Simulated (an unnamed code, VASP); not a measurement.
# Y8CO: VASP beside the unnamed code

The input INCAR:

```
SYSTEM = Y8CO
  ALGO = Normal
  DIPOL = 0.5 0.5 0.331
  EDIFF = 1E-6
  ENCUT = 520
  GGA = PE
  IDIPOL = 3
  ISIF = 2
  ISMEAR = 0
  LASPH = .True.
  LCHARG = .True.
  LDIPOL = .True.
  LELF = .True.
  LREAL = .False.
  LVACPOTAV = .True.
  LVHAR = .True.
  LWAVE = .False.
  NBANDS = 60
  NELM = 60
  PREC = Accurate
  SIGMA = 0.1
```

File KPOINTS:

```
k-points
0
Gamma
  4 5 1
  0 0 0
```

File POSCAR:

```
Y8CO
1.0
    7.3129608291      0.0000000000      0.0000000000
    0.0000000000      5.6740148963      0.0000000000
    0.0000000000      0.0000000000     21.9980757826
Y C O
8 1 1
Direct
    0.0000000000      0.7500000000      0.1818340858
    0.5000000000      0.7500000000      0.1818340858
    0.2500000000      0.2500000000      0.2298171451
    0.7500000000      0.2500000000      0.2298171451
    0.2500000000      0.7500000000      0.3130925676
    0.7500000000      0.7500000000      0.3130925676
    0.0000000000      0.2500000000      0.3635806996
    0.5000000000      0.2500000000      0.3635806996
    0.5000000000      0.2500000000      0.5413235185
    0.5000000000      0.2500000000      0.5940554034
```

Input for the unnamed code:

```yaml
crystal:
  lattice:
    - [7.3129608291, 0.0, 0.0]
    - [0.0, 5.6740148963, 0.0]
    - [0.0, 0.0, 21.9980757826]
  atoms:
    - { symbol: "Y", position: [0.0, 0.75, 0.1818340858] }
    - { symbol: "Y", position: [0.5, 0.75, 0.1818340858] }
    - { symbol: "Y", position: [0.25, 0.25, 0.2298171451] }
    - { symbol: "Y", position: [0.75, 0.25, 0.2298171451] }
    - { symbol: "Y", position: [0.25, 0.75, 0.3130925676] }
    - { symbol: "Y", position: [0.75, 0.75, 0.3130925676] }
    - { symbol: "Y", position: [0.0, 0.25, 0.3635806996] }
    - { symbol: "Y", position: [0.5, 0.25, 0.3635806996] }
    - { symbol: C, position: [0.5, 0.25, 0.5413235185] }
    - { symbol: O, position: [0.5, 0.25, 0.5940554034] }
basis:
  ecutwfc: 420
kpoints:
  mp_grid: { grid: [4, 5, 1] }
hamiltonian:
  xc: pbe
scf:
  occupations: { method: gaussian, width: 0.1 }
output:
  forces: true
  eigenvalues: true
efield:
  axis: 3
  dipole_correction: true
  ramp_width: 0.04
```

Alike in both runs: task single point; functional PBE; k mesh 4 × 5 × 1; occupations gaussian, width 0.1 eV; no spin polarisation.

|  | VASP | unnamed code |
| --- | --- | --- |
| version | VASP 6.6.1 | unnamed code |
| potentials or method | VASP PAW PBE potentials, release 64 (Y_sv, C, O) | scalar-relativistic, plane waves, PAW |
| plane-wave cutoff (eV) | 520 | 420 |
| valence electrons in the cell | 98 | 98 |

VASP gave:

```
gap on the k mesh at the Fermi level (eV)  : none
rms of the force components (eV/Å)         : 0.391
work function, face that differs most (eV) : 3.36
```

Question: What did the unnamed code give for the same quantities?

Answer: gap on the k mesh at the Fermi level (eV): none; rms of the force components (eV/Å): 0.593; work function, face that differs most (eV): 3.34.

Atom by atom the forces differ by 0.204 eV/Å (rms over components). A gap of «none» marks a metal or a gap that the smearing closes. The functional is the same, so the differences come from potentials, cutoffs and numerics. The unnamed code's warnings: vacuum density over bound.

Noted on VASP's run: the standard files for N, O and F lose accuracy on very short bonds.

How long it took:

|  | VASP | unnamed code |
| --- | --- | --- |
| wall time | not given | 8.3 s |
| run on | 1 core | 4 threads |
| processor | Intel Xeon 6975P-C (Granite Rapids) | Intel Xeon Platinum 8488C (Sapphire Rapids) |
| launch command | `mpirun -np 1 vasp_std > vasp.out` | `dft run input.yaml --threads 4 --pin off --max-ram 12288MiB --backend cpu --events-out ev --progress --plain --runs-dir out` |

Each run was timed once on a host shared with other jobs, which can slow it. A run may also have computed things that aren't shown. The unnamed code was a development build. These times show the scale of the cost.
